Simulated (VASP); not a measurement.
Input of a VASP 6.6.1 run:

The input INCAR:

```
PREC     = Accurate       # precision mode
ENCUT    = 520            # plane-wave cutoff, eV
EDIFF    = 1E-6           # SCF threshold, eV
ISMEAR   = -1             # smearing method
SIGMA    = 0.01           # smearing width, eV
LREAL    = Auto         
LASPH    = T              # aspherical terms in the spheres
NELM     = 120            # most SCF steps
ALGO     = Normal         # electronic algorithm
ISIF     = 2              # what is computed and relaxed
LWAVE    = F              # write WAVECAR
LCHARG   = F              # write CHGCAR
GGA      = PE             # functional
NBANDS   = 87             # bands
NELECT   = 130.0        
GGA_COMPAT= F
```

Contents of KPOINTS:

```
regular mesh
0
Gamma
  1 1 1
```

POSCAR

```
Al15ZnN15
1.0
    6.2595139100      0.0000000600      0.0000000000
   -3.1297570100      5.4208980300      0.0000000000
    0.0000000000      0.0000000000     10.0348065900
Al Zn N
15 1 15
Direct
    0.3366061415      0.1712579677      0.1999786425
    0.3512168103      0.1432205466      0.7403485990
    0.1705606026      0.3350376598      0.9982444515
    0.3346162901      0.6828508781      0.2460909414
    0.1440568155      0.8414092953      0.5156923508
    0.3600048696      0.6841021465      0.7621545001
    0.1633470294      0.8272332306      0.9896541514
    0.8273109621      0.1722933996      0.2480420502
    0.6541996291      0.3482576042      0.5127494939
    0.8195575693      0.1412160765      0.7540885748
    0.6772791512      0.3371860067      0.9884237340
    0.8330591608      0.6711186836      0.2458984115
    0.6547137620      0.8472922633      0.4903110943
    0.8355819426      0.6579002095      0.7566155792
    0.6757007843      0.8321877546      1.0052559468
    0.1482178968      0.3722490222      0.4790465025
    0.1688305473      0.3402037780      0.1945876069
    0.3358923843      0.1676024848      0.9382747854
    0.2835784342      0.1880900503      0.5601402428
    0.3305383550      0.7201161060      0.4328879646
    0.1633793488      0.8382926528      0.1799390934
    0.3423111796      0.6640169137      0.9467403198
    0.1619531011      0.7977183792      0.7090832231
    0.7931079516      0.1745561247      0.4345850576
    0.6697945864      0.3396907578      0.1791612010
    0.8452034906      0.1639034611      0.9393287170
    0.6928306203      0.3325286601      0.7047193124
    0.8201102542      0.6720753518      0.4430261769
    0.6684779725      0.8403493175      0.1941974648
    0.8329215362      0.6668498337      0.9422480558
    0.6706998955      0.8231451570      0.6883219859
```

Potentials or basis: VASP PAW PBE potentials, release 64 (Al, Zn, N).

Launch:

```sh
$ cat potpaw_PBE.64/Al/POTCAR potpaw_PBE.64/Zn/POTCAR potpaw_PBE.64/N/POTCAR > POTCAR
$ mpirun -np 1 vasp_gam > vasp.out
```

(1) What does it give for the largest force?

## Answers

(1) 0.962 eV/Å.

Caveat: the k points lie up to 1.16 Å⁻¹ apart, too coarse for converged energies, forces and pressures; the cell carries a net charge on a neutralising background, which shifts energy and pressure.

Run time: the PBE single point behind this (31 atoms in its input) took 67 s of wall time on one MPI rank of AMD EPYC 7R43 (Zen 3). The host was shared, so the time is rough.
